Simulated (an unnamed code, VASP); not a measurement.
**One calculation of Ge, two programs**

INCAR

```
SYSTEM = Ge
ALGO = Normal ; EDIFF = 1E-7
ENCUT = 520 ; GGA = PE
ISIF = 2 ; ISMEAR = -1
LASPH = .TRUE. ; LCHARG = .TRUE.
LELF = .TRUE. ; LREAL = .FALSE.
LVHAR = .TRUE. ; LWAVE = .FALSE.
NBANDS = 21 ; NELM = 100
PREC = Accurate ; SIGMA = 0.1
```

The input KPOINTS:

```
k-points
0
G
  19 19 11
  0 0 0
```

The input POSCAR:

```
Ge
1.0
    2.9383616636      0.0000000000      0.0000000000
   -1.4691808318      2.5446958462      0.0000000000
    0.0000000000      0.0000000000      4.5551581345
Ge
2
Direct
    0.3333333333      0.6666666667      0.2500000000
    0.6666666667      0.3333333333      0.7500000000
```

Input for the unnamed code:

```yaml
crystal:
  lattice:
    - [2.9383616636, 0.0, 0.0]
    - [-1.4691808318, 2.5446958462, 0.0]
    - [0.0, 0.0, 4.5551581345]
  atoms:
    - { symbol: Ge, position: [0.3333333333, 0.6666666667, 0.25] }
    - { symbol: Ge, position: [0.6666666667, 0.3333333333, 0.75] }
hamiltonian:
  xc: pbe
  pseudopotentials:
    kind: paw
    paw:
      Ge: "pseudopotentials/Ge.paw"
basis:
  ecutwfc: 420
  fft_grid_basis: typed
kpoints:
  mp_grid: { grid: [19, 19, 11], shift: [0, 0, 0] }
magnetization:
  spin_polarized: false
scf:
  occupations: { method: fermi_dirac, width: 0.1 }
output:
  stress: true
```

Alike in both runs: task single point; functional PBE; k mesh 19 × 19 × 11; occupations fermi-dirac, width 0.1 eV; no spin polarisation.

|  | VASP | unnamed code |
| --- | --- | --- |
| version | VASP 6.6.1 | unnamed code |
| potentials or method | VASP PAW PBE potentials, release 64 (Ge_d) | plane waves (420 eV) with PAW, scalar-relativistic |
| plane-wave cutoff (eV) | 520 | 420 |
| valence electrons in the cell | 28 | 28 |

|  | VASP | unnamed code | unnamed code less VASP |
| --- | --- | --- | --- |
| pressure (GPa) | 11.0 | 10.9 | -0.07 |
| traceless stress, the component that is largest in VASP (GPa) | 2.37 | 2.35 | -0.012 |

With one functional, cell and mesh, what is left measures potentials, basis and numerics.
